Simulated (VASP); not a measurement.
**Si3Sn2: single point with PBE**

The system is Si3Sn2.

```
Si Sn
1.0
     4.02407    0.00000    0.00000
     0.00000    4.02407    0.00000
     0.00000    0.00000    6.67040
Si Sn
3 2
Cartesian
  0.0000 0.0000 0.0000
  2.0120 0.0000 5.1956
  0.0000 2.0120 1.4748
  2.0120 0.0000 2.3268
  0.0000 2.0120 4.3436
```

The cell was generated, and may not be a known phase.

| Quantity | Value |
| --- | --- |
| Program | VASP 6.6.1 |
| Task | single point |
| Functional | PBE |
| Potentials or basis | VASP PAW PBE potentials, release 64 (Si, Sn_d) |
| Cutoff | 500 eV |
| k mesh | 5 × 5 × 3 |
| Occupations | gaussian, width 0.2 eV |
| Spin | no spin polarisation |
| Dipole correction | no |
| Further INCAR settings | ALGO = Normal; EDIFF = 1e-06; NBANDS = 28 |

| Property | Result |
| --- | --- |
| Pressure | 0.0 GPa |
| Largest force | 0.037 eV/Å |
| Band gap on the k mesh | zero (bands 20 and 21 overlap by 2.36 eV) |

Forces in eV/Å, atoms in the order of the input:
```
Si   0.000  0.000  0.000
Si   0.000  0.000 -0.022
Si   0.000  0.000  0.022
Sn   0.000  0.000  0.037
Sn   0.000  0.000 -0.037
```

Stress tensor (GPa, compression positive):
```
 0.11  0.00  0.00
 0.00  0.11  0.00
 0.00  0.00 -0.29
```

Levels at points of the mesh, in eV from the Fermi level:
```
           k point  band 18  band 19  band 20  band 21  band 22  band 23
(0.00, 0.00, 0.00)    -0.80    -0.67    -0.67     0.18     1.03     1.04
```

Run time: 49 s on 1 thread of Intel Xeon 8481C (shared host), peak memory 0.2 GiB.

Caveat: spin-orbit coupling is left out, which moves the levels of the heavy elements.
